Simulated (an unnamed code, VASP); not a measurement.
## Tl in VASP and in the unnamed code

INCAR

```
SYSTEM = Tl
ALGO     = Fast           ! electronic algorithm
EDIFF    = 1E-7           ! SCF threshold, eV
ENCUT    = 520            ! plane-wave cutoff, eV
GGA      = PS             ! functional
ISIF     = 2              ! what is computed and relaxed
ISMEAR   = 0              ! smearing method
LASPH    = .TRUE.         ! aspherical terms in the spheres
LCHARG   = .FALSE.        ! write CHGCAR
LREAL    = .FALSE.        ! projectors in reciprocal space
LWAVE    = .FALSE.        ! write WAVECAR
NBANDS   = 12             ! bands
NELM     = 60             ! most SCF steps
PREC     = Accurate       ! precision mode
SIGMA    = 0.15           ! smearing width, eV
```

Contents of KPOINTS:

```
k-points
0
G
  18 18 18
  0 0 0
```

POSCAR

```
Tl
1.0
   -1.7954250000      1.7954250000      1.9410000000
    1.7954250000     -1.7954250000      1.9410000000
    1.7954250000      1.7954250000     -1.9410000000
Tl
1
Direct
    0.0000000000      0.0000000000      0.0000000000
```

Input for the unnamed code:

```yaml
crystal:
  lattice:
    - [-1.795425, 1.795425, 1.941]
    - [1.795425, -1.795425, 1.941]
    - [1.795425, 1.795425, -1.941]
  atoms:
    - { symbol: Tl, position: [0.0, 0.0, 0.0] }
basis:
  ecutwfc: 420
kpoints:
  mp_grid: { grid: [18, 18, 18] }
hamiltonian:
  xc: pbesol
scf:
  occupations: { method: gaussian, width: 0.15 }
output:
  forces: true
  stress: true
  eigenvalues: true
```

Change from the starting cell: strain -0.0750 x Voigt [1, 1, 0, 0, 0, 0], atoms carried along.

Alike in both runs: task single point; functional PBEsol; k mesh 18 × 18 × 18; occupations gaussian, width 0.15 eV; no spin polarisation.

|  | VASP | unnamed code |
| --- | --- | --- |
| version | VASP 6.6.1 | unnamed code |
| potentials or method | VASP PAW PBE potentials, release 64 (Tl_d) | scalar-relativistic, plane waves, PAW |
| plane-wave cutoff (eV) | 520 | 420 |
| valence electrons in the cell | 13 | 13 |

```tsv
	VASP	unnamed code	unnamed code less VASP
gap on the k mesh at the Fermi level (eV)	none	none	-
pressure (GPa)	6.8	6.9	+0.07
traceless stress, the component that is largest in VASP (GPa)	-0.46	-0.46	+0.002
```

VASP's potentials were made for PBE, not for PBEsol. A gap of «none» marks a metal or a gap that the smearing closes. With one functional, cell and mesh, what is left measures potentials, basis and numerics.

Neither program's run includes spin-orbit coupling.

Time and hardware:

- unnamed code: 7.3 s of wall time on 1 thread of an Arm Neoverse V1, started by `dft run input.yaml --threads 1 --pin off --max-ram 2560MiB --backend cpu --events-out ev --progress --plain --runs-dir out`.

Each time is that of a single run on a shared host, so it is rough. A time includes anything else that the run computed. The unnamed code was a development build.
